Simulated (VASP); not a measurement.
Input of a VASP 6.6.1 run:

INCAR

```
SYSTEM = HfO2
  PREC = Accurate
  ENCUT = 600
  EDIFF = 1E-6
  ISMEAR = 0
  SIGMA = 0.01
  LREAL = .FALSE.
  LASPH = .TRUE.
  NELM = 120
  ALGO = Normal
  ISIF = 2
  LWAVE = .FALSE.
  LCHARG = .FALSE.
  GGA = PS
  NBANDS = 18
  GGA_COMPAT = .FALSE.
```

The input KPOINTS:

```
Automatic mesh
0
G
  8 8 8
  0 0 0
```

The input POSCAR:

```
HfO2
1.0
    0.0000000000      2.5049537736      2.5049537736
    2.5049537736      0.0000000000      2.5049537736
    2.5049537736      2.5049537736      0.0000000000
Hf O
1 2
Direct
    0.0000000000      0.0000000000      0.0000000000
    0.2500000000      0.2500000000      0.2500000000
    0.7500000000      0.7500000000      0.7500000000
```

Potentials or basis: VASP PAW PBE potentials, release 64 (Hf_pv, O).

Run with:

```sh
$ cat potpaw_PBE.64/Hf_pv/POTCAR potpaw_PBE.64/O/POTCAR > POTCAR
$ mpirun -np 1 vasp_std > vasp.out
```

(1) Estimate the pressure.

(2) What does it give for the band gap on the k mesh?

## Answers

(1) 1.5 GPa.

(2) 3.76 eV.

Caveat: the PAW data sets were made with another functional, which shifts forces and pressure a little; spin-orbit coupling is left out, which moves the levels of the heavy elements.

The PBEsol single point behind this (3 atoms in its input) took 33 s on one MPI rank of Intel Xeon 8259CL. The host was shared with other jobs, which can slow a run.
